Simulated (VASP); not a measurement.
InAs, 2 atoms in the cell. It takes space group Fm-3m (No. 225, cubic). The conventional cell has a = 5.529 Å, b = 5.529 Å, c = 5.529 Å, α = 90.00°, β = 90.00°, γ = 90.00°. In (site symmetry m-3m) has 6 As at 2.76 Å within 3.6 Å. As (site symmetry m-3m) has 6 In at 2.76 Å within 3.6 Å. 

| Quantity | Value |
| --- | --- |
| Program | VASP 6.6.1 |
| Task | single point |
| Functional | r2SCAN |
| Potentials or basis | VASP PAW PBE potentials, release 64 (In_d, As) |
| Cutoff | 520 eV |
| k mesh | 14 × 14 × 14 |
| Occupations | gaussian, width 0.05 eV |
| Spin | no spin polarisation |
| Dipole correction | no |
| Further INCAR settings | ALGO = Normal; EDIFF = 1e-06; NBANDS = 16 |

Potentials or basis: VASP PAW PBE potentials, release 64 (In_d, As).

The run is started by

```console
$ cat potpaw_PBE.64/In_d/POTCAR potpaw_PBE.64/As/POTCAR > POTCAR
$ cp INCAR.step1 INCAR
$ mpirun -np 1 vasp_std > vasp.out
$ cp INCAR.step2 INCAR
$ mpirun -np 1 vasp_std > vasp.out
```

Hardware: 1 thread of Intel(R) Xeon(R) 6975P-C (Granite Rapids) (shared host).

Problem. How long does it take, and how much memory?

Solution. It took 110 s on 1 thread of Intel(R) Xeon(R) 6975P-C (Granite Rapids), on a shared host, peak memory 0.22 GiB. Counts: k points 104.
